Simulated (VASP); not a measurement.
The system is V2H.

```
V H
1.0
     2.23000   -1.50000    0.00000
     2.23000    1.50000    0.00000
    -0.42747    0.00000    4.43947
V H
2 1
Cartesian
  3.0244 0.0000 3.3296
  1.0081 0.0000 1.1099
  2.2300 0.0000 0.0000
```

```yaml
Program: VASP 6.6.1
Task: relaxation of cell and atoms
Functional: PBEsol
Potentials_or_basis: VASP PAW PBE potentials, release 64 (V_sv, H)
Cutoff: 600 eV
k_mesh: 8 × 8 × 4
Occupations: gaussian, width 0.1 eV
Spin: no spin polarisation
```

At the start: pressure -8.1 GPa; volume 9.90 Å³/atom.

Q: Where does the relaxation end?

A: Over 7 steps the energy falls by 100.9 meV/atom and the volume is 9.30 Å³/atom (-6.0 %); space group C2/m (No. 12, to 0.05 Å).

Step by step:
```tsv
step	energy change (eV)	largest force (eV/Å)	pressure (GPa)	volume (Å³)
1	0.0000	1.8541	-8.06	29.70
2	-0.2761	0.4393	2.71	27.59
3	-0.2761	0.4362	2.77	27.58
4	-0.2986	0.1558	-1.14	28.08
5	-0.2994	0.1027	-1.96	28.19
6	-0.3026	0.0511	0.66	27.83
7	-0.3028	0.0468	0.07	27.91
```

Final structure:
```cif
data_structure
_symmetry_space_group_name_H-M 'P 1'
_symmetry_Int_Tables_number 1
_cell_length_a 2.6394
_cell_length_b 2.6394
_cell_length_c 4.3805
_cell_angle_alpha 96.135
_cell_angle_beta 96.135
_cell_angle_gamma 67.263
_cell_volume 27.91
loop_
_atom_site_label
_atom_site_type_symbol
_atom_site_fract_x
_atom_site_fract_y
_atom_site_fract_z
_atom_site_occupancy
V1 V 0.76982 0.76982 0.73186 1
V2 V 0.23018 0.23018 0.26814 1
H1 H 0.50000 0.50000 0.00000 1
```

Caveat: the PAW data sets were made with another functional, which shifts forces and pressure a little; the relaxation stopped at a loose force limit of 0.05 eV/Å, so its end isn't a converged minimum.

The PBEsol cell relaxation behind this (3 atoms in its input) took 3 min on one MPI rank of Intel Xeon 6975P-C (Granite Rapids). The command was `mpirun -np 1 vasp_std > vasp.out`. The host was shared, so the time is rough.
